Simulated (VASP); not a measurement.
# Mg15NO16 (a cell with a defect) in VASP: further runs, part 2 of 2

VASP 6.6.1. The steps go on from the part before.

**3. Single point, r2SCAN**

Input file POSCAR:

```
Mg15NO16
1.0
   -4.2543812303      4.2543812303      4.2543812303
    4.2543812303     -4.2543812303      4.2543812303
    4.2543812303      4.2543812303     -4.2543812303
Mg N O
15 1 16
Direct
   -0.0145567134     -0.0117005276      0.0025102073
   -0.0151969131      0.2360242044      0.7191613644
    0.0077929296      0.5043632670      0.4952710524
    0.0095646795      0.7636581200      0.2715579752
    0.2506981664     -0.0070896176      0.7419436533
    0.2531032409      0.2589593171      0.4952557020
    0.2675267640      0.7671425898      0.0025466396
    0.4925758090     -0.0108688014      0.4952636473
    0.5124741832      0.2607715724      0.2715802816
    0.5158906175      0.5187466383      0.0025229557
    0.4869729735      0.7382377465      0.7235654855
    0.7499477544      0.0011826896      0.2494586837
    0.7370769528      0.2366985822      0.0025357744
    0.7416742244      0.5019476695      0.7419468879
    0.7379271320      0.7438015338      0.4952373551
    0.2029574861      0.4542022663      0.1555198701
    0.0056372143      0.0049693435      0.5089302185
   -0.0162535206      0.2349773320      0.2454935757
    0.0468243018      0.4796662782      0.0248418872
    0.0069455412      0.7581911658      0.7634393882
    0.2498378533      0.0010383891      0.2492142978
    0.2283537735      0.2980824954      0.0247792200
    0.2516579581      0.5028976263      0.7515947987
    0.2484757453      0.7651546260      0.5119721948
    0.4953800949      0.0120128897      0.0057246213
    0.5069158525      0.2581760282      0.7634450249
    0.5139005741      0.4997094408      0.5119590593
    0.5121925773      0.7634182227      0.2454689461
    0.7503494357      0.0015914089      0.7515889107
    0.7537328989      0.2568642813      0.5089217194
    0.7498323492      0.5010454330      0.2492109053
    0.7607516477      0.7466179840      0.0056986956
```

Input file INCAR.step1:

```
PREC = Accurate
ENCUT = 580
ISMEAR = -1
SIGMA = 0.01
LREAL = Auto
LASPH = T
NELM = 120
NELECT = 130.0
NBANDS = 88
GGA = PE
ALGO = Normal
EDIFF = 1E-5
LWAVE = T
LCHARG = F
GGA_COMPAT = F
```

Input file INCAR.step2:

```
PREC = Accurate
ENCUT = 580
EDIFF = 1E-6
ISMEAR = -1
SIGMA = 0.01
LREAL = Auto
LASPH = T
NELM = 120
ALGO = Normal
ISIF = 2
LWAVE = F
LCHARG = F
METAGGA = R2SCAN
LMIXTAU = T
NELECT = 130.0
NBANDS = 88
ISTART = 1
GGA_COMPAT = F
```

Input file KPOINTS:

```
Automatic mesh
0
Gamma
  1 1 1
  0.25 0.25 0.25
```

Potentials or basis: VASP PAW PBE potentials, release 64 (Mg, N, O).

Command:

```
$ cat potpaw_PBE.64/Mg/POTCAR potpaw_PBE.64/N/POTCAR potpaw_PBE.64/O/POTCAR > POTCAR
$ cp INCAR.step1 INCAR
$ mpirun -np 1 vasp_std > vasp.out
$ cp INCAR.step2 INCAR
$ mpirun -np 1 vasp_std > vasp.out
```

OUTCAR:

```text
PREC = Accurate
   ENCUT = 580
   EDIFF = 1E-6
   ISMEAR = -1
   LREAL = Auto
   LASPH = T
   NELM = 120
   ISIF = 2
   METAGGA = R2SCAN
   NELECT = 130.0
   ISTART = 1

 ion  position               nearest neighbor table
   1  0.985  0.988  0.003-  32 2.00  18 2.09  20 2.09  21 2.12  29 2.13  22 2.30  12 2.90  14 2.93
                             6 2.97   4 2.98  13 2.99  11 3.01   7 3.04  15 3.05   5 3.16   9 3.17
   2  0.985  0.236  0.719-  17 1.97  30 1.97  22 2.14  19 2.14  23 2.14  29 2.14  16 2.63  12 2.83
                             6 2.97  15 2.97   8 2.97   3 2.97   5 3.07  14 3.07   1 3.20  10 3.20
   3  0.008  0.504  0.495-  24 2.07  18 2.11  31 2.13  23 2.14  30 2.19  20 2.23  11 2.88   4 2.91
                             5 2.94   6 2.95   2 2.97  13 2.97   9 2.98  12 3.03   7 3.05  15 3.07
   4  0.010  0.764  0.272-  24 2.03  17 2.05  32 2.12  21 2.13  31 2.13  19 2.44   5 2.83   3 2.91
                             8 2.91  10 2.98   1 2.98   6 2.98  15 2.98  12 2.99  13 3.17   7 3.17
   5  0.251  0.993  0.742-  24 1.94  17 2.09  25 2.09  20 2.13  26 2.13  22 2.60   4 2.83   7 2.93
                            13 2.93   3 2.94   8 2.94  11 2.96   2 3.07   6 3.09  15 3.09   1 3.16
   6  0.253  0.259  0.495-  27 2.07  18 2.11  21 2.13  23 2.14  17 2.19  26 2.23  11 2.88   9 2.91
[... 270 lines left out ...]
      6     -14.5471      2.00000
[... 69 lines left out ...]
     76      12.7860      0.00000
     77      13.0004      0.00000
 [bands above 77 left out]

------------------------ aborting loop because EDIFF is reached ----------------------------------------

  FORCE on cell =-STRESS in cart. coord.  units (eV):
  Direction    XX          YY          ZZ          XY          YZ          ZX
  --------------------------------------------------------------------------------------
  -------------------------------------------------------------------------------------
  Total      -14.8018542    -14.7949564    -10.9163971      2.6791022     -0.0039431     -0.0007735
  in kB      -76.9941095    -76.9582295    -56.7833100     13.9357598     -0.0205108     -0.0040233
  external PRESSURE =     -70.2452164 kB  Pullay stress =       0.0000000 kB

 VOLUME and BASIS-vectors are now :
 -----------------------------------------------------------------------------
  energy-cutoff  :      580.00
  volume of cell :      308.01
      direct lattice vectors                 reciprocal lattice vectors
    -4.254381230  4.254381230  4.254381230     0.000000000  0.117525904  0.117525904
     4.254381230 -4.254381230  4.254381230     0.117525904  0.000000000  0.117525904
     4.254381230  4.254381230 -4.254381230     0.117525904  0.117525904  0.000000000

 POSITION                                       TOTAL-FORCE (eV/Angst)
 -----------------------------------------------------------------------------------
      0.02283     -0.00147      8.38637         0.028895      0.012346     -0.058323
     -0.12600      6.24518      2.13428        -0.033300     -0.038331      0.001795
      4.21967     -0.00553      0.07184        -0.002448     -0.001847      0.023447
      4.36351     -2.05289      2.13427         0.077393      0.024268     -0.000180
      6.31416     -0.00114      2.13427        -0.135442      0.009260     -0.000779
      2.13192      2.08209      0.07150         0.002516      0.000044      0.027338
[... 24 lines left out ...]
      0.00180      2.11867      4.26147         0.003877      0.002296     -0.000091
     -0.03589      0.08437      6.38868        -0.004310      0.017359      0.000213
 -----------------------------------------------------------------------------------
    total drift:                                0.001652     -0.012510      0.010848

  FREE ENERGIE OF THE ION-ELECTRON SYSTEM (eV)
  ---------------------------------------------------
  free  energy   TOTEN  =      -256.6654845086 eV

  energy  without entropy=     -256.6654845086  energy(sigma->0) =     -256.66548451
```

OSZICAR.step1:

```text
N       E                     dE             d eps       ncg     rms          rms(c)
DAV:   1     0.742774139271E+03    0.74277E+03   -0.68796E+04   184   0.148E+03
DAV:   2    -0.162008771013E+03   -0.90478E+03   -0.88561E+03   224   0.305E+02
DAV:   3    -0.216990404127E+03   -0.54982E+02   -0.54705E+02   208   0.788E+01
DAV:   4    -0.217509498298E+03   -0.51909E+00   -0.51777E+00   216   0.844E+00
DAV:   5    -0.217516388436E+03   -0.68901E-02   -0.68850E-02   208   0.917E-01    0.294E+01
DAV:   6    -0.192042650673E+03    0.25474E+02   -0.10603E+02   224   0.352E+01    0.990E+00
DAV:   7    -0.191938922172E+03    0.10373E+00   -0.61074E+00   216   0.844E+00    0.626E+00
DAV:   8    -0.191692216592E+03    0.24671E+00   -0.78713E-01   216   0.387E+00    0.170E+00
DAV:   9    -0.191668708688E+03    0.23508E-01   -0.10550E-01   224   0.165E+00    0.569E-01
DAV:  10    -0.191668700443E+03    0.82453E-05   -0.35947E-02   200   0.696E-01    0.314E-01
DAV:  11    -0.191669907265E+03   -0.12068E-02   -0.45963E-03   216   0.273E-01    0.122E-01
DAV:  12    -0.191670014273E+03   -0.10701E-03   -0.86961E-04   208   0.133E-01    0.316E-02
DAV:  13    -0.191670056358E+03   -0.42085E-04   -0.12465E-04   208   0.435E-02    0.174E-02
DAV:  14    -0.191670059835E+03   -0.34773E-05   -0.13897E-05   136   0.221E-02
   1 F= -.19167006E+03 E0= -.19167006E+03  d E =-.338048E-13
```

Wall time 8.7 min (1 thread of Intel Xeon (Emerald Rapids), shared host); peak memory 0.56 GiB.

What came out:

* Free energy: -256.6655 eV
* Largest force: 0.140 eV/Å

Forces in eV/Å, atoms in the order of the input:
```
Mg   0.029  0.012 -0.058
Mg  -0.033 -0.038  0.002
Mg  -0.002 -0.002  0.023
Mg   0.077  0.024  0.000
Mg  -0.135  0.009 -0.001
Mg   0.003  0.000  0.027
Mg   0.011  0.030  0.058
Mg  -0.003 -0.002 -0.022
Mg   0.030  0.077 -0.001
Mg   0.027  0.012  0.060
Mg  -0.040 -0.037 -0.002
Mg   0.001 -0.005  0.005
Mg   0.007  0.026 -0.060
Mg   0.007 -0.140  0.000
Mg   0.003 -0.001 -0.025
N   -0.046 -0.048  0.000
O    0.020 -0.004 -0.001
O   -0.018 -0.018 -0.067
O   -0.040 -0.001  0.000
O    0.013  0.014 -0.001
O    0.004  0.002 -0.001
O   -0.003 -0.036 -0.001
O   -0.002 -0.001 -0.010
O    0.107 -0.016  0.001
O    0.014 -0.003  0.001
O    0.012  0.015 -0.001
O   -0.018  0.107  0.000
O   -0.017 -0.017  0.064
O   -0.001 -0.001  0.010
O   -0.004  0.023 -0.001
O    0.004  0.002  0.000
O   -0.004  0.017  0.000
```

Levels at points of the mesh, in eV from the Fermi level:
| k point | band 62 | band 63 | band 64 | band 65 | band 66 | band 67 | band 68 | band 69 |
| --- | --- | --- | --- | --- | --- | --- | --- | --- |
| (0.25, 0.25, 0.25) | -0.57 | -0.49 | -0.39 | -0.34 | 1.74 | 5.98 | 6.36 | 7.41 |

Caveat: the k points lie up to 1.04 Å⁻¹ apart, too coarse for converged energies, forces and pressures; the cell carries a net charge on a neutralising background, which shifts energy and pressure; the cell is charged against a uniform background, so pressure and absolute levels hang on convention; the PAW data sets were made with another functional, which shifts forces and pressure a little.
